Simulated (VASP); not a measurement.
# AlP (F-43m) in VASP: further runs

Runs on AlP. Level: RPBE+D3(BJ). Tasks: single point.

Everything below comes from runs of VASP 6.6.1. Logs are shortened: lines on timing, memory, paths and dates and some standing lists are left out, and cuts for length are marked.

### Step 1. The cell of the first run

It takes space group F-43m (No. 216, cubic). Conventional cell: a = 5.340 Å, b = 5.340 Å, c = 5.340 Å, α = 90.00°, β = 90.00°, γ = 90.00°. Within 3.1 Å of P (site symmetry -43m) lie 4 Al at 2.31 Å. Al (site symmetry -43m) has 4 P at 2.31 Å within 3.1 Å.

### Step 2. Single point, RPBE+D3(BJ)

Input file INCAR:

```
SYSTEM = AlP
  ALGO = Normal
  EDIFF = 1E-6
  ENCUT = 500
  GGA = RP
  GGA_COMPAT = .FALSE.
  ISIF = 2
  ISMEAR = 1
  IVDW = 12
  LASPH = .TRUE.
  LCHARG = .TRUE.
  LELF = .TRUE.
  LREAL = .FALSE.
  LVHAR = .TRUE.
  LWAVE = .FALSE.
  NBANDS = 11
  NELM = 120
  PREC = Accurate
  SIGMA = 0.05
```

Input file KPOINTS:

```
k-points
0
G
  8 8 8
  0 0 0
```

Input file POSCAR:

```
AlP
1.0
    0.0000000000      2.6698619393      2.6698619393
    2.6698619393      0.0000000000      2.6698619393
    2.6698619393      2.6698619393      0.0000000000
P Al
1 1
Direct
    0.7500000000      0.7500000000      0.7500000000
    0.0000000000      0.0000000000      0.0000000000
```

Potentials or basis: VASP PAW PBE potentials, release 64 (P, Al).

On the command line:

```sh
$ cat potpaw_PBE.64/P/POTCAR potpaw_PBE.64/Al/POTCAR > POTCAR
$ mpirun -np 1 vasp_std > vasp.out
```

OUTCAR:

```text
SYSTEM = AlP
   EDIFF = 1E-6
   ENCUT = 500
   GGA = RP
   ISIF = 2
   ISMEAR = 1
   IVDW = 12
   LASPH = .TRUE.
   LREAL = .FALSE.
   NELM = 120
   PREC = Accurate
 IVDW          = 12

 ion  position               nearest neighbor table
   1  0.750  0.750  0.750-   2 2.31   2 2.31   2 2.31   2 2.31
   2  0.000  0.000  0.000-   1 2.31   1 2.31   1 2.31   1 2.31

  LATTYP: Found a face centered cubic cell.
 ALAT       =     5.3397238786

  Lattice vectors:

 A1 = (   0.0000000000,   2.6698619393,   2.6698619393)
 A2 = (   2.6698619393,   0.0000000000,   2.6698619393)
 A3 = (   2.6698619393,   2.6698619393,   0.0000000000)

Analysis of symmetry for initial positions (statically):
=====================================================================
 Subroutine PRICEL returns:
 Original cell was already a primitive cell.

 Routine SETGRP: Setting up the symmetry group for a
 face centered cubic supercell.

 Subroutine GETGRP returns: Found 24 space group operations
 (whereof 24 operations were pure point group operations)
 out of a pool of 48 trial point group operations.

The static configuration has the point symmetry T_d .

Analysis of symmetry for dynamics (positions and initial velocities):
=====================================================================
 Subroutine PRICEL returns:
 Original cell was already a primitive cell.

 Routine SETGRP: Setting up the symmetry group for a
 face centered cubic supercell.

 Subroutine GETGRP returns: Found 24 space group operations
 (whereof 24 operations were pure point group operations)
 out of a pool of 48 trial point group operations.

The dynamic configuration has the point symmetry T_d .

 Subroutine INISYM returns: Found 24 space group operations
 (whereof 24 operations are pure point group operations),
 and found     1 'primitive' translations

----------------------------------------------------------------------------------------

                                     Primitive cell

  volume of cell :      38.0624

  direct lattice vectors                    reciprocal lattice vectors
     0.000000000  2.669861939  2.669861939    -0.187275601  0.187275601  0.187275601
     2.669861939  0.000000000  2.669861939     0.187275601 -0.187275601  0.187275601
     2.669861939  2.669861939  0.000000000     0.187275601  0.187275601 -0.187275601

  length of vectors
     3.775754964  3.775754964  3.775754964     0.324370856  0.324370856  0.324370856

  position of ions in fractional coordinates (direct lattice)
     0.750000000  0.750000000  0.750000000
     0.000000000  0.000000000  0.000000000

  ion indices of the primitive-cell ions
   primitive index   ion index
                 1           1
                 2           2

----------------------------------------------------------------------------------------

 KPOINTS: k-points

Automatic generation of k-mesh.
 Grid dimensions read from file:
 generate k-points for:    8    8    8

 Generating k-lattice:

  Cartesian coordinates                     Fractional coordinates (reciprocal lattice)
    -0.023409450  0.023409450  0.023409450     0.125000000  0.000000000  0.000000000
     0.023409450 -0.023409450  0.023409450     0.000000000  0.125000000  0.000000000
     0.023409450  0.023409450 -0.023409450     0.000000000  0.000000000  0.125000000

  Length of vectors
     0.040546357  0.040546357  0.040546357

  Shift w.r.t. Gamma in fractional coordinates (k-lattice)
     0.000000000  0.000000000  0.000000000

 Subroutine IBZKPT returns following result:
 ===========================================

 Found     29 irreducible k-points:

 Following reciprocal coordinates:
            Coordinates               Weight
  0.000000  0.000000  0.000000      1.000000
  0.125000  0.000000  0.000000      8.000000
  0.250000  0.000000  0.000000      8.000000
  0.375000  0.000000  0.000000      8.000000
  0.500000  0.000000  0.000000      4.000000
  0.125000  0.125000  0.000000      6.000000
[... 16 lines left out ...]
  0.500000  0.250000  0.125000     48.000000
 -0.375000  0.250000  0.125000     24.000000
 [... further k-points ...]
   k-points           NKPTS =     29   k-points in BZ     NKDIM =     29   number of bands    NBANDS=     11
   number of dos      NEDOS =    301   number of ions     NIONS =      2
   total plane-waves  NPLWV =  21952
   dimension x,y,z NGX =    28 NGY =   28 NGZ =   28
   dimension x,y,z NGXF=    56 NGYF=   56 NGZF=   56
   ions per type =               1   1
   NGX,Y,Z   is equivalent  to a cutoff of  12.33, 12.33, 12.33 a.u.
   NGXF,Y,Z  is equivalent  to a cutoff of  24.66, 24.66, 24.66 a.u.
 SYSTEM =  AlP
   PREC   = accura    normal or accurate (medium, high low for compatibility)
   ISTART =      0    job   : 0-new  1-cont  2-samecut
   ICHARG =      2    charge: 1-file 2-atom 10-const
   ISPIN  =      1    spin polarized calculation?
   LNONCOLLINEAR =      F non collinear calculations
   LSORBIT =      F    spin-orbit coupling
[... 62 lines left out ...]
      3       5.2849      1.99999
      4       5.2849      1.99999
      5       9.3096      0.00000
      6       9.9695      0.00000
      7       9.9695      0.00000
      8       9.9695      0.00000
      9      14.1615      0.00000
     10      14.1615      0.00000
     11      16.2701      0.00000

 k-point     2 :       0.1250    0.0000    0.0000
  band No.  band energies     occupation
      1      -6.4078      2.00000
      2       4.0538      2.00000
      3       5.1285      2.00000
      4       5.1285      2.00000
      5       9.4497      0.00000
      6      10.2705      0.00000
      7      10.2705      0.00000
      8      10.7844      0.00000
      9      13.6666      0.00000
     10      13.6666      0.00000
     11      16.7881      0.00000

 k-point     3 :       0.2500    0.0000    0.0000
  band No.  band energies     occupation
      1      -5.8832      2.00000
      2       2.0136      2.00000
      3       4.8200      2.00000
      4       4.8200      2.00000
      5       8.9651      0.00000
      6      10.5590      0.00000
      7      10.5590      0.00000
      8      12.7679      0.00000
      9      13.6858      0.00000
     10      13.6858      0.00000
     11      16.0819      0.00000

 k-point     4 :       0.3750    0.0000    0.0000
  band No.  band energies     occupation
      1      -5.1678      2.00000
      2       0.2626      2.00000
      3       4.5752      2.00000
      4       4.5752      2.00000
      5       8.5796      0.00000
      6      10.3072      0.00000
      7      10.3072      0.00000
      8      13.8378      0.00000
      9      15.1872      0.00000
     10      15.1872      0.00000
     11      16.5827      0.00000

 k-point     5 :       0.5000    0.0000    0.0000
  band No.  band energies     occupation
      1      -4.7522      2.00000
      2      -0.5121      2.00000
      3       4.4867      2.00000
      4       4.4867      2.00000
      5       8.4432      0.00000
      6      10.1423      0.00000
      7      10.1423      0.00000
      8      13.8595      0.00000
      9      16.9964      0.00000
     10      16.9964      0.00000
     11      17.9011      0.00000
[... 211 lines left out ...]
 k-point    21 :       0.5000    0.5000    0.0000
  band No.  band energies     occupation
      1      -4.0219      2.00000
      2      -0.2196      2.00000
      3       3.0535      2.00000
      4       3.0535      2.00000
      5       6.7940      0.00000
      6       7.7934      0.00000
      7      17.0258      0.00000
      8      17.0258      0.00000
      9      17.6180      0.00000
     10      17.6180      0.00000
     11      18.2741      0.00000

 k-point    22 :       0.3750    0.2500    0.1250
  band No.  band energies     occupation
      1      -5.4374      2.00000
      2       1.7160      2.00000
      3       3.2697      2.00000
      4       4.3233      2.00000
      5       9.2585      0.00000
      6      10.3684      0.00000
      7      10.9076      0.00000
      8      12.3679      0.00000
      9      13.9438      0.00000
     10      16.4826      0.00000
     11      18.7366      0.00000

 k-point    23 :       0.5000    0.2500    0.1250
  band No.  band energies     occupation
      1      -4.7781      2.00000
      2       0.5133      2.00000
      3       2.6892      2.00000
      4       3.9086      2.00000
      5       9.3493      0.00000
      6      10.2741      0.00000
      7      11.5608      0.00000
      8      12.6551      0.00000
      9      15.1246      0.00000
     10      17.1121      0.00000
     11      18.5319      0.00000

 k-point    24 :      -0.3750    0.2500    0.1250
  band No.  band energies     occupation
      1      -4.4084      2.00000
      2      -0.1071      2.00000
      3       2.5597      2.00000
      4       3.7045      2.00000
      5       9.3380      0.00000
      6      10.0006      0.00000
      7      12.4242      0.00000
      8      13.2873      0.00000
      9      14.6563      0.00000
     10      17.1081      0.00000
     11      18.5490      0.00000

 [... further k-points ...]

------------------------ aborting loop because EDIFF is reached ----------------------------------------

 Edisp (eV)   -2.56880

 E8    (eV) :    -1.5349

  FORCE on cell =-STRESS in cart. coord.  units (eV):
  Direction    XX          YY          ZZ          XY          YZ          ZX
  --------------------------------------------------------------------------------------
  -------------------------------------------------------------------------------------
  Total      -0.31902    -0.31902    -0.31902     0.00000     0.00000    -0.00000
  in kB     -13.42853   -13.42853   -13.42853     0.00000     0.00000    -0.00000
  external pressure =      -13.43 kB  Pullay stress =        0.00 kB

 VOLUME and BASIS-vectors are now :
 -----------------------------------------------------------------------------
  energy-cutoff  :      500.00
  volume of cell :       38.06
      direct lattice vectors                 reciprocal lattice vectors
     0.000000000  2.669861939  2.669861939    -0.187275601  0.187275601  0.187275601
     2.669861939  0.000000000  2.669861939     0.187275601 -0.187275601  0.187275601
     2.669861939  2.669861939  0.000000000     0.187275601  0.187275601 -0.187275601

 POSITION                                       TOTAL-FORCE (eV/Angst)
 -----------------------------------------------------------------------------------
      4.00479      4.00479      4.00479         0.000000      0.000000      0.000000
      0.00000      0.00000      0.00000        -0.000000     -0.000000     -0.000000
 -----------------------------------------------------------------------------------
    total drift:                               -0.000000     -0.000000     -0.000000

  FREE ENERGIE OF THE ION-ELECTRON SYSTEM (eV)
  ---------------------------------------------------
  free  energy   TOTEN  =       -12.2663867668 eV

  energy  without entropy=      -12.2664037599  energy(sigma->0) =      -12.26639243
```

It took 22 s on 1 thread of Intel Xeon 8259CL, shared host; peak memory 0.16 GiB.

Results:

| Quantity | Value |
| --- | --- |
| Free energy | -12.2664 eV |
| Pressure | -1.3 GPa |
| Band gap on the k mesh | 1.51 eV (least direct gap 3.74 eV) |
| Dispersion energy per atom | -1.284 eV |

Levels at points of the mesh, in eV from the valence-band top:
```tsv
k point	band 1	band 2	band 3	band 4	band 5	band 6	band 7	band 8	band 9
(0.00, 0.00, 0.00)	-11.88	0.00	0.00	0.00	4.02	4.68	4.68	4.68	8.88
(0.50, 0.00, 0.00)	-10.04	-5.80	-0.80	-0.80	3.16	4.86	4.86	8.57	11.71
(0.50, 0.50, 0.00)	-9.31	-5.50	-2.23	-2.23	1.51	2.51	11.74	11.74	12.33
```

Caveat: the dispersion term is far too large for a dense solid, which distorts pressure and volume; the PAW data sets were made with another functional, which shifts forces and pressure a little. A k mesh can miss the band edges.

### Step 3. Single point, RPBE+D3(BJ)

This run uses another cell than the first one, of 19.44 Å³/atom.

Input file INCAR:

```
SYSTEM = AlP
ALGO = Normal ; EDIFF = 1E-6
ENCUT = 500 ; GGA = RP
GGA_COMPAT = .False. ; ISIF = 2
ISMEAR = 1 ; IVDW = 12
LASPH = .True. ; LCHARG = .False.
LREAL = .False. ; LWAVE = .False.
NBANDS = 11 ; NELM = 120
PREC = Accurate ; SIGMA = 0.05
```

Input file KPOINTS:

```
k-points
0
Gamma
  8 8 8
  0 0 0
```

Input file POSCAR:

```
AlP
1.0
    0.0000000000      2.6886644034      2.6886644034
    2.6886644034      0.0000000000      2.6886644034
    2.6886644034      2.6886644034      0.0000000000
P Al
1 1
Direct
    0.7500000000      0.7500000000      0.7500000000
    0.0000000000      0.0000000000      0.0000000000
```

Potentials or basis: VASP PAW PBE potentials, release 64 (P, Al).

On the command line:

```sh
$ cat potpaw_PBE.64/P/POTCAR potpaw_PBE.64/Al/POTCAR > POTCAR
$ mpirun -np 1 vasp_std > vasp.out
```

Run time: 20 s. Hardware: 1 thread of Intel Xeon 8259CL, shared host; peak memory 0.16 GiB.

The run converged. Its results:

| Item | Value |
| --- | --- |
| Free energy | -12.2548 eV |
| Pressure | -3.2 GPa |
| Band gap on the k mesh | 1.56 eV (least direct gap 3.74 eV) |
| Dispersion energy per atom | -1.254 eV |

Levels at points of the mesh, in eV from the valence-band top:
```tsv
k point	band 2	band 3	band 4	band 5	band 6	band 7
(0.00, 0.00, 0.00)	0.00	0.00	0.00	3.84	4.66	4.66
(0.50, 0.00, 0.00)	-5.70	-0.79	-0.79	3.08	4.86	4.86
(0.50, 0.50, 0.00)	-5.43	-2.19	-2.19	1.56	2.52	11.56
```

Caveat: the cell stands under tension; the dispersion term is far too large for a dense solid, which distorts pressure and volume; the PAW data sets were made with another functional, which shifts forces and pressure a little.

### Step 4. Single point, RPBE+D3(BJ)

This run uses another cell than the first one, of 19.84 Å³/atom.

Input file INCAR:

```
ALGO = Normal ; EDIFF = 1E-6
ENCUT = 500 ; GGA = RP
GGA_COMPAT = False ; ISIF = 2
ISMEAR = 1 ; IVDW = 12
LASPH = True ; LCHARG = False
LREAL = False ; LWAVE = False
NBANDS = 11 ; NELM = 120
PREC = Accurate ; SIGMA = 0.05
```

Input file KPOINTS:

```
k-points
0
Gamma
  8 8 8
```

Input file POSCAR:

```
AlP
1.0
    0.0000000000      2.7072075025      2.7072075025
    2.7072075025      0.0000000000      2.7072075025
    2.7072075025      2.7072075025      0.0000000000
P Al
1 1
Direct
    0.7500000000      0.7500000000      0.7500000000
    0.0000000000      0.0000000000      0.0000000000
```

On the command line:

```sh
$ cat potpaw_PBE.64/P/POTCAR potpaw_PBE.64/Al/POTCAR > POTCAR
$ mpirun -np 1 vasp_std > vasp.out
```

Wall time 20 s (1 thread of Intel Xeon 8259CL, shared host); peak memory 0.16 GiB.

The run converged. Its results:

- Free energy: -12.2342 eV
- Pressure: -4.9 GPa
- Band gap on the k mesh: 1.60 eV (least direct gap 3.66 eV)
- Dispersion energy per atom: -1.225 eV

Levels at points of the mesh, in eV from the valence-band top:
| k point | band 1 | band 2 | band 3 | band 4 | band 5 | band 6 | band 7 | band 8 | band 9 |
| --- | --- | --- | --- | --- | --- | --- | --- | --- | --- |
| (0.00, 0.00, 0.00) | -11.63 | 0.00 | 0.00 | 0.00 | 3.66 | 4.63 | 4.63 | 4.63 | 8.83 |
| (0.50, 0.00, 0.00) | -9.89 | -5.60 | -0.77 | -0.77 | 3.01 | 4.85 | 4.85 | 8.47 | 11.58 |
| (0.50, 0.50, 0.00) | -9.21 | -5.36 | -2.14 | -2.14 | 1.60 | 2.53 | 11.38 | 11.38 | 12.16 |

Caveat: the cell stands under tension; the dispersion term is far too large for a dense solid, which distorts pressure and volume; the PAW data sets were made with another functional, which shifts forces and pressure a little. A k mesh can miss the band edges.

### Step 5. Single point, RPBE+D3(BJ)

This run uses another cell than the first one, of 20.25 Å³/atom.

Input file INCAR:

```
PREC = Accurate ; ENCUT = 500
EDIFF = 1E-6 ; ISMEAR = 1
SIGMA = 0.05 ; LREAL = False
LASPH = True ; NELM = 120
ALGO = Normal ; ISIF = 2
LWAVE = False ; LCHARG = False
GGA = RP ; IVDW = 12
NBANDS = 11 ; GGA_COMPAT = False
```

Input file KPOINTS:

```
Automatic mesh
0
Gamma
  8 8 8
```

Input file POSCAR:

```
AlP
1.0
    0.0000000000      2.7255000000      2.7255000000
    2.7255000000      0.0000000000      2.7255000000
    2.7255000000      2.7255000000      0.0000000000
P Al
1 1
Direct
    0.7500000000      0.7500000000      0.7500000000
    0.0000000000      0.0000000000      0.0000000000
```

On the command line:

```sh
$ cat potpaw_PBE.64/P/POTCAR potpaw_PBE.64/Al/POTCAR > POTCAR
$ mpirun -np 1 vasp_std > vasp.out
```

It took 22 s on 1 thread of Intel Xeon 8259CL, shared host; peak memory 0.16 GiB.

The run converged. Its results:

```yaml
Free_energy: -12.2054 eV
Pressure: -6.5 GPa
Band_gap_on_the_k_mesh: 1.65 eV (least direct gap 3.49 eV)
Dispersion_energy_per_atom: -1.198 eV
```

Levels at points of the mesh, in eV from the valence-band top:
```tsv
k point	band 1	band 2	band 3	band 4	band 5	band 6	band 7	band 8	band 9
(0.00, 0.00, 0.00)	-11.51	0.00	0.00	0.00	3.49	4.60	4.60	4.60	8.81
(0.50, 0.00, 0.00)	-9.83	-5.51	-0.76	-0.76	2.93	4.85	4.85	8.42	11.52
(0.50, 0.50, 0.00)	-9.16	-5.29	-2.10	-2.10	1.65	2.54	11.20	11.20	12.08
```

Caveat: the cell stands under tension; the dispersion term is far too large for a dense solid, which distorts pressure and volume; the PAW data sets were made with another functional, which shifts forces and pressure a little.

### Step 6. Single point, RPBE+D3(BJ)

This run uses another cell than the first one, of 20.65 Å³/atom.

Input file INCAR:

```
ALGO = Normal
EDIFF = 1E-6
ENCUT = 500
GGA = RP
GGA_COMPAT = F
ISIF = 2
ISMEAR = 1
IVDW = 12
LASPH = T
LCHARG = F
LREAL = F
LWAVE = F
NBANDS = 11
NELM = 120
PREC = Accurate
SIGMA = 0.05
```

Input file KPOINTS:

```
k-points
0
Gamma
  8 8 8
```

Input file POSCAR:

```
AlP
1.0
    0.0000000000      2.7435501949      2.7435501949
    2.7435501949      0.0000000000      2.7435501949
    2.7435501949      2.7435501949      0.0000000000
P Al
1 1
Direct
    0.7500000000      0.7500000000      0.7500000000
    0.0000000000      0.0000000000      0.0000000000
```

Potentials or basis: VASP PAW PBE potentials, release 64 (P, Al).

On the command line:

```sh
$ cat potpaw_PBE.64/P/POTCAR potpaw_PBE.64/Al/POTCAR > POTCAR
$ mpirun -np 1 vasp_std > vasp.out
```

Run time: 23 s. Hardware: 1 thread of Intel Xeon 8259CL, shared host; peak memory 0.16 GiB.

It converged, with:

| Property | Result |
| --- | --- |
| Free energy | -12.1693 eV |
| Pressure | -7.8 GPa |
| Band gap on the k mesh | 1.69 eV (least direct gap 3.32 eV) |
| Dispersion energy per atom | -1.171 eV |

Levels at points of the mesh, in eV from the valence-band top:
| k point | band 1 | band 2 | band 3 | band 4 | band 5 | band 6 | band 7 | band 8 |
| --- | --- | --- | --- | --- | --- | --- | --- | --- |
| (0.00, 0.00, 0.00) | -11.39 | 0.00 | 0.00 | 0.00 | 3.32 | 4.57 | 4.57 | 4.57 |
| (0.50, 0.00, 0.00) | -9.76 | -5.42 | -0.75 | -0.75 | 2.86 | 4.85 | 4.85 | 8.37 |
| (0.50, 0.50, 0.00) | -9.12 | -5.22 | -2.06 | -2.06 | 1.69 | 2.55 | 11.03 | 11.03 |

Caveat: the cell stands under tension; the dispersion term is far too large for a dense solid, which distorts pressure and volume; the PAW data sets were made with another functional, which shifts forces and pressure a little. RPBE gaps usually lie below the measured ones, often by a third to a half.

### Step 7. Summary

```tsv
cell	gap on the mesh (eV)	pressure (GPa)
a = 3.776 Å, angles 60.0°, 2 atoms	1.51	-1.3
a = 3.802 Å, angles 60.0°, 2 atoms	1.56	-3.2
a = 3.829 Å, angles 60.0°, 2 atoms	1.60	-4.9
a = 3.854 Å, angles 60.0°, 2 atoms	1.65	-6.5
a = 3.880 Å, angles 60.0°, 2 atoms	1.69	-7.8
```

Alike in all rows: task single point; level RPBE+D3(BJ); potentials or basis VASP PAW PBE potentials, release 64 (P, Al); no spin polarisation; k mesh 8 × 8 × 8; cutoff (eV) 500; smearing methfessel-paxton 0.05 eV.

Caveats: the dispersion term is far too large for a dense solid, which distorts pressure and volume; the PAW data sets were made with another functional, which shifts forces and pressure a little; the cell stands under tension (at least some runs).

Absolute energies hang on the potentials; compare differences alone.
